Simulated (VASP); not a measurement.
# HfO2 (Fm-3m) in VASP: single point with LDA

Aim: the single point of HfO2 with LDA.

All numbers are computed with VASP 6.6.1; they aren't measurements. Logs are shortened: lines on timing, memory, paths and dates and some standing lists are left out, and cuts for length are marked.

## (1) The cell of the first run

It takes space group Fm-3m (No. 225, cubic). Conventional cell: a = 5.001 Å, b = 5.001 Å, c = 5.001 Å, α = 90.00°, β = 90.00°, γ = 90.00°. Within 2.9 Å of Hf (site symmetry m-3m) lie 8 O at 2.17 Å. O (site symmetry -43m) has 4 Hf at 2.17 Å and 6 O at 2.50 Å within 2.9 Å.

## (2) Single point, LDA

Contents of INCAR:

```
SYSTEM = HfO2
PREC = Accurate
ENCUT = 600
EDIFF = 1E-6
ISMEAR = 0
SIGMA = 0.01
LREAL = .False.
LASPH = .True.
NELM = 120
ALGO = Normal
ISIF = 2
LWAVE = .False.
LCHARG = .False.
NBANDS = 18
GGA_COMPAT = .False.
```

Contents of KPOINTS:

```
regular mesh
0
Gamma
  4 4 4
  0 0 0
```

Contents of POSCAR:

```
HfO2
1.0
    0.0000000000      2.5004257090      2.5004257090
    2.5004257090      0.0000000000      2.5004257090
    2.5004257090      2.5004257090      0.0000000000
Hf O
1 2
Direct
    0.0000000000      0.0000000000      0.0000000000
    0.2500000000      0.2500000000      0.2500000000
    0.7500000000      0.7500000000      0.7500000000
```

Potentials or basis: VASP PAW LDA potentials, release 64 (Hf_pv, O).

Run with:

```console
cat potpaw_LDA.64/Hf_pv/POTCAR potpaw_LDA.64/O/POTCAR > POTCAR
mpirun -np 1 vasp_std > vasp.out
```

OUTCAR:

```text
SYSTEM = HfO2
   PREC = Accurate
   ENCUT = 600
   EDIFF = 1E-6
   ISMEAR = 0
   LREAL = .False.
   LASPH = .True.
   NELM = 120
   ISIF = 2

 ion  position               nearest neighbor table
   1  0.000  0.000  0.000-   3 2.17   3 2.17   3 2.17   2 2.17   3 2.17   2 2.17   2 2.17   2 2.17

   2  0.250  0.250  0.250-   1 2.17   1 2.17   1 2.17   1 2.17
   3  0.750  0.750  0.750-   1 2.17   1 2.17   1 2.17   1 2.17

  LATTYP: Found a face centered cubic cell.
 ALAT       =     5.0008514180

  Lattice vectors:

 A1 = (   0.0000000000,   2.5004257090,   2.5004257090)
 A2 = (   2.5004257090,   0.0000000000,   2.5004257090)
 A3 = (   2.5004257090,   2.5004257090,   0.0000000000)

Analysis of symmetry for initial positions (statically):
=====================================================================
 Subroutine PRICEL returns:
 Original cell was already a primitive cell.

 Routine SETGRP: Setting up the symmetry group for a
 face centered cubic supercell.

 Subroutine GETGRP returns: Found 48 space group operations
 (whereof 48 operations were pure point group operations)
 out of a pool of 48 trial point group operations.

The static configuration has the point symmetry O_h .

Analysis of symmetry for dynamics (positions and initial velocities):
=====================================================================
 Subroutine PRICEL returns:
 Original cell was already a primitive cell.

 Routine SETGRP: Setting up the symmetry group for a
 face centered cubic supercell.

 Subroutine GETGRP returns: Found 48 space group operations
 (whereof 48 operations were pure point group operations)
 out of a pool of 48 trial point group operations.

The dynamic configuration has the point symmetry O_h .

 Subroutine INISYM returns: Found 48 space group operations
 (whereof 48 operations are pure point group operations),
 and found     1 'primitive' translations

----------------------------------------------------------------------------------------

                                     Primitive cell

  volume of cell :      31.2660

  direct lattice vectors                    reciprocal lattice vectors
     0.000000000  2.500425709  2.500425709    -0.199965949  0.199965949  0.199965949
     2.500425709  0.000000000  2.500425709     0.199965949 -0.199965949  0.199965949
     2.500425709  2.500425709  0.000000000     0.199965949  0.199965949 -0.199965949

  length of vectors
     3.536135949  3.536135949  3.536135949     0.346351184  0.346351184  0.346351184

[... 65 lines left out ...]
   EDIFF  = 0.1E-05   stopping-criterion for ELM
   LREAL  =      F    real-space projection
   EDIFFG = 0.1E-04   stopping-criterion for IOM
   NSW    =      0    number of steps for IOM
   IBRION =     -1    ionic relax: 0-MD 1-quasi-New 2-CG
   NFREE  =      0    steps in history (QN), initial steepest desc. (CG)
   ISIF   =      2    stress and relaxation
   ISYM   =      2    0-nonsym 1-usesym 2-fastsym
   POTIM  = 0.5000    time-step for ionic-motion
   TEBEG  =    0.0;   TEEND  =   0.0 temperature during run
   PSTRESS=    0.0 pullay stress
   NELECT =      22.0000    total number of electrons
   NUPDOWN=      -1.0000    fix difference up-down
   EMIN   =  10.00;   EMAX   =-10.00  energy-range for DOS
   EFERMI =   0.00;   METHOD = LEGACY
   ISMEAR =     0;   SIGMA  =   0.01  broadening in eV -4-tet -1-fermi 0-gaus
   EFERMI_NEDOS =   21; number of points for ismear=-14 and -15
   IALGO  =     38    algorithm
   IMIX   =      4    mixing-type and parameters
     AMIX     =   0.40;   BMIX     =  1.00
     AMIX_MAG =   1.60;   BMIX_MAG =  1.00
  volume/ion in A,a.u.               =      10.42        70.33
  Fermi-wavevector in a.u.,A,eV,Ry     =   1.456102  2.751634 28.847518  2.120233
  Thomas-Fermi vector in A             =   2.573059
   LORBIT       =      0    0 simple, 1 ext, 2 COOP (PROOUT), +10 PAW based schemes
   GGA     = CA    functional components
   LHFCALC =     F    Hartree Fock is set to
   AEXX    =    0.0000 exact exchange contribution
   IVDW    =     0    specifies the selected vdW correction
   LEPSILON=     F    determine dielectric tensor
   LRPA    =     F    only Hartree local field effects (RPA)
 non-spin polarized calculation
 Gauss-broadening in eV      SIGMA  =   0.01
  energy-cutoff  :      600.00
  volume of cell :       31.27
 maximum number of plane-waves:      1056
   NGX = 15   NGY = 15   NGZ = 15

 number of electron      22.0000000 magnetization

 Free energy of the ion-electron system (eV)
  ---------------------------------------------------
  ext. energy  EPLUGINS =         0.00000000
  ---------------------------------------------------
  free energy    TOTEN  =       -33.07355990 eV

  energy without entropy =      -33.07355990  energy(sigma->0) =      -33.07355990

 E-fermi :   4.4857     XC(G=0): -12.5290

 val. band max:        4.4188814745   @ k =   0.5000   0.5000   0.0000
 cond. band min:       8.1224113215   @ k =   0.5000   0.5000   0.0000
 fundamental gap:      3.7035298470
 Fermi energy:         4.4856581945

 k-point     1 :       0.0000    0.0000    0.0000
  band No.  band energies     occupation
      1     -24.8920      2.00000
      2     -24.8920      2.00000
      3     -24.8920      2.00000
      4     -14.3179      2.00000
      5     -10.9426      2.00000
      6      -1.2485      2.00000
[... 145 lines left out ...]
      5     -12.1055      2.00000
      6      -1.1384      2.00000
[... 10 lines left out ...]
     17      17.2459      0.00000
     18      17.4007      0.00000

------------------------ aborting loop because EDIFF is reached ----------------------------------------

  FORCE on cell =-STRESS in cart. coord.  units (eV):
  Direction    XX          YY          ZZ          XY          YZ          ZX
  --------------------------------------------------------------------------------------
  -------------------------------------------------------------------------------------
  Total       -0.6817080     -0.6817080     -0.6817080      0.0000000      0.0000000     -0.0000000
  in kB      -34.9330994    -34.9330994    -34.9330994      0.0000000      0.0000000     -0.0000000
  external PRESSURE =     -34.9330994 kB  Pullay stress =       0.0000000 kB

 VOLUME and BASIS-vectors are now :
 -----------------------------------------------------------------------------
  energy-cutoff  :      600.00
  volume of cell :       31.27
      direct lattice vectors                 reciprocal lattice vectors
     0.000000000  2.500425709  2.500425709    -0.199965949  0.199965949  0.199965949
     2.500425709  0.000000000  2.500425709     0.199965949 -0.199965949  0.199965949
     2.500425709  2.500425709  0.000000000     0.199965949  0.199965949 -0.199965949

 POSITION                                       TOTAL-FORCE (eV/Angst)
 -----------------------------------------------------------------------------------
      0.00000      0.00000      0.00000         0.000000      0.000000      0.000000
      1.25021      1.25021      1.25021         0.000000     -0.000000      0.000000
      3.75064      3.75064      3.75064        -0.000000      0.000000     -0.000000
 -----------------------------------------------------------------------------------
    total drift:                                0.000000      0.000000      0.000000

  FREE ENERGIE OF THE ION-ELECTRON SYSTEM (eV)
  ---------------------------------------------------
  free  energy   TOTEN  =       -33.0735598994 eV

  energy  without entropy=      -33.0735598994  energy(sigma->0) =      -33.07355990
```

stdout:

```text
POSCAR found type information on POSCAR HfO
 POSCAR found :  2 types and       3 ions
 scaLAPACK will be used
 LDA part: xc-table for (Slater(with rela. corr.)+CA(PZ))
 , standard interpolation
 POSCAR, INCAR and KPOINTS ok, starting setup
 FFT: planning ... GRIDC
 FFT: planning ... GRID_SOFT
 FFT: planning ... GRID
 WAVECAR not read
 entering main loop
```

Run time: 6 s. Hardware: 1 thread of Intel Xeon 8481C, shared host; peak memory 0.14 GiB.

What came out:

```
Free energy            : -33.0736 eV
Pressure               : -3.5 GPa
Band gap on the k mesh : 3.70 eV
```

Levels at points of the mesh, in eV from the valence-band top:
| k point | band 7 | band 8 | band 9 | band 10 | band 11 | band 12 | band 13 | band 14 | band 15 | band 16 |
| --- | --- | --- | --- | --- | --- | --- | --- | --- | --- | --- |
| (0.00, 0.00, 0.00) | -5.67 | -5.67 | -0.63 | -0.63 | -0.63 | 3.78 | 3.78 | 6.02 | 10.89 | 10.89 |
| (0.50, 0.00, 0.00) | -4.59 | -3.13 | -2.85 | -1.89 | -1.89 | 4.58 | 4.58 | 7.33 | 8.93 | 9.76 |
| (0.50, 0.50, 0.00) | -3.57 | -3.57 | -1.62 | -1.62 | 0.00 | 3.70 | 5.55 | 6.98 | 8.45 | 8.45 |

Caveat: the k points lie up to 0.54 Å⁻¹ apart; spin-orbit coupling is left out, which moves the levels of the heavy elements. A k mesh can miss the band edges.
